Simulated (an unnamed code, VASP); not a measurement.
**YCdC4N4: VASP beside the unnamed code**

```xyz
10
Lattice="6.6542 0.0000 0.0000 0.0000 6.6542 0.0000 0.0000 0.0000 6.6542" Properties=species:S:1:pos:R:3 pbc="T T T"
Y     0.0000    0.0000    0.0000
Cd    3.3271    3.3271    3.3271
C     1.3918    1.3918    1.3918
C     1.3918    5.2624    5.2624
C     5.2624    1.3918    5.2624
C     5.2624    5.2624    1.3918
N     2.0685    2.0685    2.0685
N     2.0685    4.5857    4.5857
N     4.5857    2.0685    4.5857
N     4.5857    4.5857    2.0685
```

Alike in both runs: functional PBE; k mesh 4 × 4 × 4; occupations gaussian, width 0.1 eV; no spin polarisation.

The unnamed code relaxed the structure, and its values are those at the end. VASP's run is a single point on that final structure, the one shown.

|  | VASP | unnamed code |
| --- | --- | --- |
| version | VASP 6.6.1 | unnamed code |
| potentials or method | VASP PAW PBE potentials, release 64 (Y_sv, Cd, C, N) | scalar-relativistic, plane waves, PAW |
| plane-wave cutoff (eV) | 520 | 420 |
| valence electrons in the cell | 59 | 67 |

The unnamed code gave:

* gap on the k mesh at the Fermi level (eV): none
* pressure (GPa): 0.2
* rms of the force components (eV/Å): 0.004

Task: Estimate VASP's values.

Result: gap on the k mesh at the Fermi level (eV): none; pressure (GPa): 0.5; rms of the force components (eV/Å): 0.178.

A gap of «none» marks a metal or a gap that the smearing closes. One of these differences is far larger than is usual between the two programs; its cause wasn't traced. VASP's potentials hold 59 valence electrons a cell and the unnamed code's 67, so a difference there can come from the potentials and not from the codes.

Noted on VASP's run: the standard files for N, O and F lose accuracy on very short bonds.

How long it took:

- unnamed code: 76 s of wall time on 1 thread of an Arm Neoverse V2, started by `dft run input.yaml --threads 1 --pin off --max-ram 2560MiB --backend cpu --events-out ev --progress --plain --runs-dir out`.

Each time is that of a single run on a shared host, so it is rough. The unnamed code's time covers its whole relaxation, of 7 steps. The unnamed code was a development build.
